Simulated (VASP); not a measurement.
# FePt (P4/mmm) in VASP: a series of runs

FePt is run at these levels: PBE; tasks: single point.

All numbers are computed with VASP 6.6.1; they aren't measurements. Logs are shortened: lines on timing, memory, paths and dates and some standing lists are left out, and cuts for length are marked.

**1. The cell of the first run**

It takes space group P4/mmm (No. 123, tetragonal). The conventional cell has a = 2.705 Å, b = 2.705 Å, c = 3.695 Å, α = 90.00°, β = 90.00°, γ = 90.00°. Within 3.5 Å of Fe (site symmetry 4/mmm) lie 8 Pt at 2.66 Å and 4 Fe at 2.71 Å. Within 3.5 Å of Pt (site symmetry 4/mmm) lie 8 Fe at 2.66 Å and 4 Pt at 2.71 Å.

**2. Single point, PBE, collinear spin, ferromagnetic start**

Contents of INCAR:

```
ALGO = Normal
EDIFF = 1E-6
ENCUT = 520
GGA = PE
ISIF = 2
ISMEAR = 1
ISPIN = 2
LASPH = True
LCHARG = False
LMAXMIX = 4
LORBIT = 11
LREAL = False
LWAVE = False
MAGMOM = 3.5 0
NBANDS = 20
NELM = 150
PREC = Accurate
SIGMA = 0.1
```

Contents of KPOINTS:

```
k-points
0
Gamma
  10 10 7
```

Contents of POSCAR:

```
FePt
1.0
    2.7052209258      0.0000000000      0.0000000000
    0.0000000000      2.7052209258      0.0000000000
    0.0000000000      0.0000000000      3.6950328048
Fe Pt
1 1
Direct
    0.0000000000      0.0000000000      0.0000000000
    0.5000000000      0.5000000000      0.5000000000
```

Potentials or basis: VASP PAW PBE potentials, release 64 (Fe, Pt).

Command:

```bash
$ cat potpaw_PBE.64/Fe/POTCAR potpaw_PBE.64/Pt/POTCAR > POTCAR
$ mpirun -np 1 vasp_std > vasp.out
```

OUTCAR:

```text
EDIFF = 1E-6
   ENCUT = 520
   GGA = PE
   ISIF = 2
   ISMEAR = 1
   ISPIN = 2
   LASPH = True
   LORBIT = 11
   LREAL = False
   NELM = 150
   PREC = Accurate

 ion  position               nearest neighbor table
   1  0.000  0.000  0.000-   2 2.66   2 2.66   2 2.66   2 2.66   2 2.66   2 2.66   2 2.66   2 2.66

   2  0.500  0.500  0.500-   1 2.66   1 2.66   1 2.66   1 2.66   1 2.66   1 2.66   1 2.66   1 2.66

  LATTYP: Found a simple tetragonal cell.
 ALAT       =     2.7052209258
 C/A-ratio  =     1.3658894804

  Lattice vectors:

 A1 = (   2.7052209258,   0.0000000000,   0.0000000000)
 A2 = (   0.0000000000,   2.7052209258,   0.0000000000)
 A3 = (   0.0000000000,   0.0000000000,   3.6950328048)

Analysis of symmetry for initial positions (statically):
=====================================================================
 Subroutine PRICEL returns:
 Original cell was already a primitive cell.

 Routine SETGRP: Setting up the symmetry group for a
 simple tetragonal supercell.

 Subroutine GETGRP returns: Found 16 space group operations
 (whereof 16 operations were pure point group operations)
 out of a pool of 16 trial point group operations.

The static configuration has the point symmetry D_4h.

Analysis of symmetry for dynamics (positions and initial velocities):
=====================================================================
 Subroutine PRICEL returns:
 Original cell was already a primitive cell.

 Routine SETGRP: Setting up the symmetry group for a
 simple tetragonal supercell.

 Subroutine GETGRP returns: Found 16 space group operations
 (whereof 16 operations were pure point group operations)
 out of a pool of 16 trial point group operations.

The dynamic configuration has the point symmetry D_4h.

Analysis of structural, dynamic, and magnetic symmetry:
=====================================================================
 Subroutine PRICEL returns:
 Original cell was already a primitive cell.

 Routine SETGRP: Setting up the symmetry group for a
 simple tetragonal supercell.

 Subroutine GETGRP returns: Found 16 space group operations
 (whereof 16 operations were pure point group operations)
 out of a pool of 16 trial point group operations.

The overall configuration has the point symmetry D_4h.

 Subroutine INISYM returns: Found 16 space group operations
 (whereof 16 operations are pure point group operations),
 and found     1 'primitive' translations

----------------------------------------------------------------------------------------

                                     Primitive cell

  volume of cell :      27.0411

  direct lattice vectors                    reciprocal lattice vectors
     2.705220926  0.000000000  0.000000000     0.369655576  0.000000000  0.000000000
     0.000000000  2.705220926  0.000000000     0.000000000  0.369655576  0.000000000
     0.000000000  0.000000000  3.695032805     0.000000000  0.000000000  0.270633592

  length of vectors
     2.705220926  2.705220926  3.695032805     0.369655576  0.369655576  0.270633592

  position of ions in fractional coordinates (direct lattice)
     0.000000000  0.000000000  0.000000000
     0.500000000  0.500000000  0.500000000

  ion indices of the primitive-cell ions
   primitive index   ion index
                 1           1
                 2           2

----------------------------------------------------------------------------------------

 KPOINTS: k-points

Automatic generation of k-mesh.
 Grid dimensions read from file:
 generate k-points for:   10   10    7

 Generating k-lattice:

  Cartesian coordinates                     Fractional coordinates (reciprocal lattice)
     0.036965558  0.000000000  0.000000000     0.100000000  0.000000000  0.000000000
     0.000000000  0.036965558  0.000000000     0.000000000  0.100000000  0.000000000
     0.000000000  0.000000000  0.038661942     0.000000000  0.000000000  0.142857143

  Length of vectors
     0.036965558  0.036965558  0.038661942

  Shift w.r.t. Gamma in fractional coordinates (k-lattice)
     0.000000000  0.000000000  0.000000000

 Subroutine IBZKPT returns following result:
 ===========================================

 Found     84 irreducible k-points:

 Following reciprocal coordinates:
            Coordinates               Weight
  0.000000  0.000000  0.000000      1.000000
  0.100000  0.000000  0.000000      4.000000
  0.200000  0.000000  0.000000      4.000000
  0.300000  0.000000  0.000000      4.000000
  0.400000  0.000000  0.000000      4.000000
  0.500000  0.000000  0.000000      2.000000
[... 16 lines left out ...]
  0.100000  0.000000  0.142857      8.000000
  0.200000  0.000000  0.142857      8.000000
 [... further k-points ...]
   k-points           NKPTS =     84   k-points in BZ     NKDIM =     84   number of bands    NBANDS=     20
   number of dos      NEDOS =    301   number of ions     NIONS =      2
   total plane-waves  NPLWV =  11200
   dimension x,y,z NGX =    20 NGY =   20 NGZ =   28
   dimension x,y,z NGXF=    40 NGYF=   40 NGZF=   56
   ions per type =               1   1
   NGX,Y,Z   is equivalent  to a cutoff of  12.29, 12.29, 12.60 a.u.
   NGXF,Y,Z  is equivalent  to a cutoff of  24.58, 24.58, 25.20 a.u.
 SYSTEM =  unknown system
   PREC   = accura    normal or accurate (medium, high low for compatibility)
   ISTART =      0    job   : 0-new  1-cont  2-samecut
   ICHARG =      2    charge: 1-file 2-atom 10-const
   ISPIN  =      2    spin polarized calculation?
   LNONCOLLINEAR =      F non collinear calculations
   LSORBIT =      F    spin-orbit coupling
   LASPH  =      T    aspherical Exc in radial PAW
   ENCUT  =  520.0 eV  38.22 Ry    6.18 a.u.   5.03  5.03  6.87*2*pi/ulx,y,z
   NELM   =    150;   NELMIN=  2; NELMDL= -5     # of ELM steps
   EDIFF  = 0.1E-05   stopping-criterion for ELM
   LREAL  =      F    real-space projection
   EDIFFG = 0.1E-04   stopping-criterion for IOM
   NSW    =      0    number of steps for IOM
   IBRION =     -1    ionic relax: 0-MD 1-quasi-New 2-CG
   NFREE  =      0    steps in history (QN), initial steepest desc. (CG)
   ISIF   =      2    stress and relaxation
   ISYM   =      2    0-nonsym 1-usesym 2-fastsym
   POTIM  = 0.5000    time-step for ionic-motion
   TEBEG  =    0.0;   TEEND  =   0.0 temperature during run
   PSTRESS=    0.0 pullay stress
   NELECT =      18.0000    total number of electrons
   NUPDOWN=      -1.0000    fix difference up-down
   EMIN   =  10.00;   EMAX   =-10.00  energy-range for DOS
   EFERMI =   0.00;   METHOD = LEGACY
   ISMEAR =     1;   SIGMA  =   0.10  broadening in eV -4-tet -1-fermi 0-gaus
   EFERMI_NEDOS =   21; number of points for ismear=-14 and -15
   IALGO  =     38    algorithm
   IMIX   =      4    mixing-type and parameters
     AMIX     =   0.40;   BMIX     =  1.00
     AMIX_MAG =   1.60;   BMIX_MAG =  1.00
  volume/ion in A,a.u.               =      13.52        91.24
  Fermi-wavevector in a.u.,A,eV,Ry     =   1.429413  2.701199 27.799718  2.043222
  Thomas-Fermi vector in A             =   2.549369
   LORBIT       =     11    0 simple, 1 ext, 2 COOP (PROOUT), +10 PAW based schemes
   GGA     = PE    functional components
   LHFCALC =     F    Hartree Fock is set to
   AEXX    =    0.0000 exact exchange contribution
   IVDW    =     0    specifies the selected vdW correction
   LEPSILON=     F    determine dielectric tensor
   LRPA    =     F    only Hartree local field effects (RPA)
 spin polarized calculation
 Methfessel and Paxton  Order N= 1 SIGMA  =   0.10
  energy-cutoff  :      520.00
  volume of cell :       27.04
 maximum number of plane-waves:       744
   NGX = 11   NGY = 11   NGZ = 13

 number of electron      18.0000003 magnetization       3.2301667

 Free energy of the ion-electron system (eV)
  ---------------------------------------------------
  ext. energy  EPLUGINS =         0.00000000
  ---------------------------------------------------
  free energy    TOTEN  =       -14.78253882 eV

  energy without entropy =      -14.78182369  energy(sigma->0) =      -14.78230044

 E-fermi :   9.0221     XC(G=0): -13.1753

 val. band max:        9.0184455315   @ k =   0.4000   0.4000   0.2857
 cond. band min:       9.0560850611   @ k =   0.5000   0.4000   0.2857
 fundamental gap:      0.0376395296
 Fermi energy:         9.0220763450

 spin component 1

 k-point     1 :       0.0000    0.0000    0.0000
  band No.  band energies     occupation
      1      -0.7686      1.00000
      2       2.4764      1.00000
      3       2.6471      1.00000
      4       5.4961      1.00000
      5       5.4961      1.00000
      6       6.0507      1.00000
[... 12 lines left out ...]
     19      30.6684      0.00000
     20      30.6684      0.00000
[... 507 lines left out ...]
 k-point    24 :       0.2000    0.0000    0.1429
  band No.  band energies     occupation
      1       0.4499      1.00000
      2       3.0106      1.00000
      3       3.5133      1.00000
      4       5.0857      1.00000
      5       5.7609      1.00000
      6       6.1746      1.00000
[... 12 lines left out ...]
     19      32.2154      0.00000
     20      32.5170      0.00000

 [... further k-points ...]

 spin component 2

 k-point     1 :       0.0000    0.0000    0.0000
  band No.  band energies     occupation
      1      -0.6358      1.00000
      2       3.0333      1.00000
      3       3.0445      1.00000
      4       6.5492      1.00000
      5       6.5492      1.00000
      6       8.1512      1.00000
[... 12 lines left out ...]
     19      30.7690      0.00000
     20      30.7690      0.00000
[... 507 lines left out ...]
 k-point    24 :       0.2000    0.0000    0.1429
  band No.  band energies     occupation
      1       0.5920      1.00000
      2       3.4572      1.00000
      3       4.0247      1.00000
      4       5.6200      1.00000
      5       6.8055      1.00000
      6       7.5718      1.00000
[... 12 lines left out ...]
     19      32.4195      0.00000
     20      32.7965      0.00000

 [... further k-points ...]

------------------------ aborting loop because EDIFF is reached ----------------------------------------

  FORCE on cell =-STRESS in cart. coord.  units (eV):
  Direction    XX          YY          ZZ          XY          YZ          ZX
  --------------------------------------------------------------------------------------
  -------------------------------------------------------------------------------------
  Total        1.2358597      1.2358597      1.3220108      0.0000000      0.0000000     -0.0000000
  in kB       73.2244246     73.2244246     78.3288593      0.0000000      0.0000000     -0.0000000
  external PRESSURE =      74.9259029 kB  Pullay stress =       0.0000000 kB

 VOLUME and BASIS-vectors are now :
 -----------------------------------------------------------------------------
  energy-cutoff  :      520.00
  volume of cell :       27.04
      direct lattice vectors                 reciprocal lattice vectors
     2.705220926  0.000000000  0.000000000     0.369655576  0.000000000  0.000000000
     0.000000000  2.705220926  0.000000000     0.000000000  0.369655576  0.000000000
     0.000000000  0.000000000  3.695032805     0.000000000  0.000000000  0.270633592

 POSITION                                       TOTAL-FORCE (eV/Angst)
 -----------------------------------------------------------------------------------
      0.00000      0.00000      0.00000         0.000000      0.000000      0.000000
      1.35261      1.35261      1.84752         0.000000      0.000000      0.000000
 -----------------------------------------------------------------------------------
    total drift:                                0.000000      0.000000      0.000000

  FREE ENERGIE OF THE ION-ELECTRON SYSTEM (eV)
  ---------------------------------------------------
  free  energy   TOTEN  =       -14.7825388173 eV

  energy  without entropy=      -14.7818236889  energy(sigma->0) =      -14.78230044

 total charge

# of ion       s       p       d       tot
------------------------------------------
    1        0.417   0.469   6.144   7.030
    2        0.725   0.691   8.068   9.484
--------------------------------------------------
tot          1.141   1.160  14.212  16.514

 magnetization (x)

# of ion       s       p       d       tot
------------------------------------------
    1        0.004  -0.008   2.881   2.877
    2       -0.026  -0.069   0.423   0.327
--------------------------------------------------
tot         -0.022  -0.077   3.304   3.204
```

It took 42 s on 1 thread of Intel Xeon 8481C, shared host; peak memory 0.2 GiB.

What came out:

| Property | Result |
| --- | --- |
| Free energy | -14.7825 eV |
| Pressure | 7.5 GPa |
| Net moment | 3.23 μB per cell |
| Site moments | Fe +2.88; Pt +0.33 μB |
| Valence electrons inside the program's atomic spheres | Fe 7.03; Pt 9.48 |

Stress tensor (GPa, compression positive):
```
7.32 0.00 0.00
0.00 7.32 0.00
0.00 0.00 7.83
```

Levels at points of the mesh, in eV from the Fermi level:
Spin up:
| k point | band 7 | band 8 | band 9 | band 10 | band 11 | band 12 | band 13 | band 14 | band 15 | band 16 |
| --- | --- | --- | --- | --- | --- | --- | --- | --- | --- | --- |
| (0.00, 0.00, 0.00) | -2.15 | -1.96 | -0.54 | -0.38 | -0.38 | 2.27 | 9.98 | 11.76 | 11.76 | 17.22 |
| (0.50, 0.00, 0.00) | -2.79 | -2.55 | -2.15 | -1.69 | 0.17 | 2.07 | 10.55 | 10.69 | 12.76 | 13.50 |
| (0.50, 0.50, 0.00) | -0.53 | -0.45 | -0.45 | 0.56 | 1.59 | 1.59 | 7.77 | 10.25 | 10.95 | 12.46 |
Spin down:
| k point | band 5 | band 6 | band 7 | band 8 | band 9 | band 10 | band 11 | band 12 |
| --- | --- | --- | --- | --- | --- | --- | --- | --- |
| (0.00, 0.00, 0.00) | -2.47 | -0.87 | -0.82 | 0.56 | 1.66 | 1.66 | 1.68 | 2.45 |
| (0.50, 0.00, 0.00) | -2.57 | -1.44 | -1.28 | -0.98 | 0.48 | 0.64 | 2.41 | 2.59 |
| (0.50, 0.50, 0.00) | 0.94 | 1.24 | 1.65 | 1.72 | 1.72 | 1.72 | 1.74 | 1.74 |

Caveat: the cell stands under pressure; spin-orbit coupling is left out, which moves the levels of the heavy elements.

[end of part 1 of 2]
